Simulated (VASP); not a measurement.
# Be2Sn (Fm-3m) in VASP: single point with PBE

Aim: the single point of Be2Sn with PBE.

Program: VASP 6.6.1. These are calculated values, not measurements. Logs are shortened: lines on timing, memory, paths and dates and some standing lists are left out, and cuts for length are marked.

## Step 1: The cell of the first run

It takes space group Fm-3m (No. 225, cubic). The conventional cell has a = 5.811 Å, b = 5.811 Å, c = 5.811 Å, α = 90.00°, β = 90.00°, γ = 90.00°. Within 3.3 Å of Be (site symmetry -43m) lie 4 Sn at 2.52 Å and 6 Be at 2.91 Å. Sn (site symmetry m-3m) has 8 Be at 2.52 Å within 3.3 Å.

## Step 2: Single point, PBE

The input, INCAR:

```
SYSTEM = Be2Sn
ALGO = Normal ; EDIFF = 1E-6
ENCUT = 600 ; GGA = PE
GGA_COMPAT = .False. ; ISIF = 2
ISMEAR = -4 ; LASPH = .True.
LCHARG = .False. ; LREAL = .False.
LWAVE = .False. ; NBANDS = 16
NELM = 120 ; PREC = Accurate
SIGMA = 0.1
```

The input, KPOINTS:

```
k-points
0
Gamma
  14 14 14
  0 0 0
```

The input, POSCAR:

```
Be2Sn
1.0
    0.0000000000      2.9056011286      2.9056011286
    2.9056011286      0.0000000000      2.9056011286
    2.9056011286      2.9056011286      0.0000000000
Be Sn
2 1
Direct
    0.2500000000      0.2500000000      0.2500000000
    0.7500000000      0.7500000000      0.7500000000
    0.0000000000      0.0000000000      0.0000000000
```

Potentials or basis: VASP PAW PBE potentials, release 64 (Be, Sn_d).

Run with:

```sh
> cat potpaw_PBE.64/Be/POTCAR potpaw_PBE.64/Sn_d/POTCAR > POTCAR
> mpirun -np 1 vasp_std > vasp.out
```

OUTCAR:

```text
SYSTEM = Be2Sn
   EDIFF = 1E-6
   ENCUT = 600
   GGA = PE
   ISIF = 2
   ISMEAR = -4
   LASPH = .True.
   LREAL = .False.
   NELM = 120
   PREC = Accurate

 ion  position               nearest neighbor table
   1  0.250  0.250  0.250-   3 2.52   3 2.52   3 2.52   3 2.52
   2  0.750  0.750  0.750-   3 2.52   3 2.52   3 2.52   3 2.52
   3  0.000  0.000  0.000-   2 2.52   2 2.52   2 2.52   1 2.52   2 2.52   1 2.52   1 2.52   1 2.52

  LATTYP: Found a face centered cubic cell.
 ALAT       =     5.8112022572

  Lattice vectors:

 A1 = (   0.0000000000,   2.9056011286,   2.9056011286)
 A2 = (   2.9056011286,   0.0000000000,   2.9056011286)
 A3 = (   2.9056011286,   2.9056011286,   0.0000000000)

Analysis of symmetry for initial positions (statically):
=====================================================================
 Subroutine PRICEL returns:
 Original cell was already a primitive cell.

 Routine SETGRP: Setting up the symmetry group for a
 face centered cubic supercell.

 Subroutine GETGRP returns: Found 48 space group operations
 (whereof 48 operations were pure point group operations)
 out of a pool of 48 trial point group operations.

The static configuration has the point symmetry O_h .

Analysis of symmetry for dynamics (positions and initial velocities):
=====================================================================
 Subroutine PRICEL returns:
 Original cell was already a primitive cell.

 Routine SETGRP: Setting up the symmetry group for a
 face centered cubic supercell.

 Subroutine GETGRP returns: Found 48 space group operations
 (whereof 48 operations were pure point group operations)
 out of a pool of 48 trial point group operations.

The dynamic configuration has the point symmetry O_h .

 Subroutine INISYM returns: Found 48 space group operations
 (whereof 48 operations are pure point group operations),
 and found     1 'primitive' translations

----------------------------------------------------------------------------------------

                                     Primitive cell

  volume of cell :      49.0612

  direct lattice vectors                    reciprocal lattice vectors
     0.000000000  2.905601129  2.905601129    -0.172081431  0.172081431  0.172081431
     2.905601129  0.000000000  2.905601129     0.172081431 -0.172081431  0.172081431
     2.905601129  2.905601129  0.000000000     0.172081431  0.172081431 -0.172081431

  length of vectors
     4.109140523  4.109140523  4.109140523     0.298053781  0.298053781  0.298053781

  position of ions in fractional coordinates (direct lattice)
     0.250000000  0.250000000  0.250000000
     0.750000000  0.750000000  0.750000000
     0.000000000  0.000000000  0.000000000

  ion indices of the primitive-cell ions
   primitive index   ion index
                 1           1
                 2           2
                 3           3

----------------------------------------------------------------------------------------

 KPOINTS: k-points

Automatic generation of k-mesh.
 Grid dimensions read from file:
 generate k-points for:   14   14   14

 Generating k-lattice:

  Cartesian coordinates                     Fractional coordinates (reciprocal lattice)
    -0.012291531  0.012291531  0.012291531     0.071428571  0.000000000  0.000000000
     0.012291531 -0.012291531  0.012291531     0.000000000  0.071428571  0.000000000
     0.012291531  0.012291531 -0.012291531     0.000000000  0.000000000  0.071428571

  Length of vectors
     0.021289556  0.021289556  0.021289556

  Shift w.r.t. Gamma in fractional coordinates (k-lattice)
     0.000000000  0.000000000  0.000000000

 TETIRR: Found    389 inequivalent tetrahedra from    16464

 Subroutine IBZKPT returns following result:
 ===========================================

 Found    104 irreducible k-points:

 Following reciprocal coordinates:
            Coordinates               Weight
  0.000000  0.000000  0.000000      1.000000
  0.071429  0.000000  0.000000      8.000000
  0.142857  0.000000  0.000000      8.000000
  0.214286  0.000000  0.000000      8.000000
  0.285714  0.000000  0.000000      8.000000
  0.357143  0.000000  0.000000      8.000000
[... 16 lines left out ...]
  0.214286  0.142857  0.000000     24.000000
  0.285714  0.142857  0.000000     24.000000
 [... further k-points ...]
   k-points           NKPTS =    104   k-points in BZ     NKDIM =    104   number of bands    NBANDS=     16
   number of dos      NEDOS =    301   number of ions     NIONS =      3
   total plane-waves  NPLWV =  46656
   dimension x,y,z NGX =    36 NGY =   36 NGZ =   36
   dimension x,y,z NGXF=    72 NGYF=   72 NGZF=   72
   ions per type =               2   1
   NGX,Y,Z   is equivalent  to a cutoff of  14.56, 14.56, 14.56 a.u.
   NGXF,Y,Z  is equivalent  to a cutoff of  29.13, 29.13, 29.13 a.u.
 SYSTEM =  Be2Sn
   PREC   = accura    normal or accurate (medium, high low for compatibility)
   ISTART =      0    job   : 0-new  1-cont  2-samecut
   ICHARG =      2    charge: 1-file 2-atom 10-const
   ISPIN  =      1    spin polarized calculation?
   LNONCOLLINEAR =      F non collinear calculations
   LSORBIT =      F    spin-orbit coupling
   LASPH  =      T    aspherical Exc in radial PAW
   ENCUT  =  600.0 eV  44.10 Ry    6.64 a.u.   8.21  8.21  8.21*2*pi/ulx,y,z
   NELM   =    120;   NELMIN=  2; NELMDL= -5     # of ELM steps
   EDIFF  = 0.1E-05   stopping-criterion for ELM
   LREAL  =      F    real-space projection
[... 7 lines left out ...]
   TEBEG  =    0.0;   TEEND  =   0.0 temperature during run
   PSTRESS=    0.0 pullay stress
   NELECT =      18.0000    total number of electrons
   NUPDOWN=      -1.0000    fix difference up-down
   EMIN   =  10.00;   EMAX   =-10.00  energy-range for DOS
   EFERMI =   0.00;   METHOD = LEGACY
   ISMEAR =    -4;   SIGMA  =   0.10  broadening in eV -4-tet -1-fermi 0-gaus
   EFERMI_NEDOS =   21; number of points for ismear=-14 and -15
   IALGO  =     38    algorithm
   IMIX   =      4    mixing-type and parameters
     AMIX     =   0.40;   BMIX     =  1.00
     AMIX_MAG =   1.60;   BMIX_MAG =  1.00
  volume/ion in A,a.u.               =      16.35       110.36
  Fermi-wavevector in a.u.,A,eV,Ry     =   1.171979  2.214718 18.688062  1.373534
  Thomas-Fermi vector in A             =   2.308414
   LORBIT       =      0    0 simple, 1 ext, 2 COOP (PROOUT), +10 PAW based schemes
   GGA     = PE    functional components
   LHFCALC =     F    Hartree Fock is set to
   AEXX    =    0.0000 exact exchange contribution
   IVDW    =     0    specifies the selected vdW correction
   LEPSILON=     F    determine dielectric tensor
   LRPA    =     F    only Hartree local field effects (RPA)
 non-spin polarized calculation
 Fermi weights with tetrahedron method witout Bloechl corrections
  energy-cutoff  :      600.00
  volume of cell :       49.06
 maximum number of plane-waves:      1660
 NGX is ok and might be reduce to    36

 number of electron      18.0000003 magnetization

 Free energy of the ion-electron system (eV)
  ---------------------------------------------------
  ext. energy  EPLUGINS =         0.00000000
  ---------------------------------------------------
  free energy    TOTEN  =        -9.71038319 eV

  energy without entropy =       -9.71038319  energy(sigma->0) =       -9.71038319

 E-fermi :   6.7991     XC(G=0):  -9.8398

 val. band max:        6.9342808463   @ k =  -0.1429   0.1429   0.0000
 cond. band min:       6.6966807997   @ k =   0.2857   0.2857   0.0000
 fundamental gap:     -0.2376000467
 Fermi energy:         6.7990948599

 k-point     1 :       0.0000    0.0000    0.0000
  band No.  band energies     occupation
      1     -14.7527      2.00000
      2     -14.7527      2.00000
      3     -14.7527      2.00000
      4     -14.6652      2.00000
      5     -14.6652      2.00000
      6      -4.3656      2.00000
[... 8 lines left out ...]
     15      12.2538      0.00000
     16      12.2538      0.00000

 k-point     2 :       0.0714    0.0000    0.0000
  band No.  band energies     occupation
      1     -14.7522      2.00000
      2     -14.7516      2.00000
      3     -14.7516      2.00000
      4     -14.6652      2.00000
      5     -14.6652      2.00000
      6      -4.3067      2.00000
[... 8 lines left out ...]
     15      12.1338      0.00000
     16      12.1338      0.00000

 k-point     3 :       0.1429    0.0000    0.0000
  band No.  band energies     occupation
      1     -14.7506      2.00000
      2     -14.7486      2.00000
      3     -14.7486      2.00000
      4     -14.6651      2.00000
      5     -14.6651      2.00000
      6      -4.1311      2.00000
[... 8 lines left out ...]
     15      12.0125      0.00000
     16      12.0125      0.00000

 k-point     4 :       0.2143    0.0000    0.0000
  band No.  band energies     occupation
      1     -14.7485      2.00000
      2     -14.7446      2.00000
      3     -14.7446      2.00000
      4     -14.6647      2.00000
      5     -14.6647      2.00000
      6      -3.8423      2.00000
[... 8 lines left out ...]
     15      12.2427      0.00000
     16      12.2436      0.00000
[... 324 lines left out ...]
 k-point    22 :       0.1429    0.1429    0.0000
  band No.  band energies     occupation
      1     -14.7546      2.00000
      2     -14.7448      2.00000
      3     -14.7448      2.00000
      4     -14.6681      2.00000
      5     -14.6624      2.00000
      6      -4.0525      2.00000
[... 8 lines left out ...]
     15      13.0136      0.00000
     16      13.0136      0.00000

 k-point    23 :       0.2143    0.1429    0.0000
  band No.  band energies     occupation
      1     -14.7545      2.00000
      2     -14.7408      2.00000
      3     -14.7406      2.00000
      4     -14.6692      2.00000
      5     -14.6611      2.00000
      6      -3.8396      2.00000
[... 8 lines left out ...]
     15      13.3707      0.00000
     16      13.3823      0.00000

 k-point    24 :       0.2857    0.1429    0.0000
  band No.  band energies     occupation
      1     -14.7526      2.00000
      2     -14.7370      2.00000
      3     -14.7363      2.00000
      4     -14.6697      2.00000
      5     -14.6600      2.00000
      6      -3.5170      2.00000
[... 8 lines left out ...]
     15      13.8967      0.00000
     16      13.9210      0.00000

 [... further k-points ...]
[... 5 lines left out ...]
  --------------------------------------------------------------------------------------
  -------------------------------------------------------------------------------------
  Total        0.0044808      0.0044808      0.0044808      0.0000000     -0.0000000      0.0000000
  in kB        0.1463285      0.1463285      0.1463285      0.0000000     -0.0000000      0.0000000
  external PRESSURE =       0.1463285 kB  Pullay stress =       0.0000000 kB

 VOLUME and BASIS-vectors are now :
 -----------------------------------------------------------------------------
  energy-cutoff  :      600.00
  volume of cell :       49.06
      direct lattice vectors                 reciprocal lattice vectors
     0.000000000  2.905601129  2.905601129    -0.172081431  0.172081431  0.172081431
     2.905601129  0.000000000  2.905601129     0.172081431 -0.172081431  0.172081431
     2.905601129  2.905601129  0.000000000     0.172081431  0.172081431 -0.172081431

 POSITION                                       TOTAL-FORCE (eV/Angst)
 -----------------------------------------------------------------------------------
      1.45280      1.45280      1.45280         0.000000      0.000000      0.000000
      4.35840      4.35840      4.35840        -0.000000     -0.000000     -0.000000
      0.00000      0.00000      0.00000        -0.000000      0.000000      0.000000
 -----------------------------------------------------------------------------------
    total drift:                               -0.000000      0.000000      0.000000

  FREE ENERGIE OF THE ION-ELECTRON SYSTEM (eV)
  ---------------------------------------------------
  free  energy   TOTEN  =        -9.7103831940 eV

  energy  without entropy=       -9.7103831940  energy(sigma->0) =       -9.71038319
```

It took 43 s on 1 thread of Intel Xeon 8481C, shared host; peak memory 0.27 GiB.

What came out:

| Quantity | Value |
| --- | --- |
| Free energy | -9.7104 eV |
| Pressure | 0.0 GPa |
| Band gap on the k mesh | zero (bands 9 and 10 overlap by 1.30 eV) |

Caveat: spin-orbit coupling is left out, which moves the levels of the heavy elements; tetrahedron occupations give inexact forces and stress in metals.
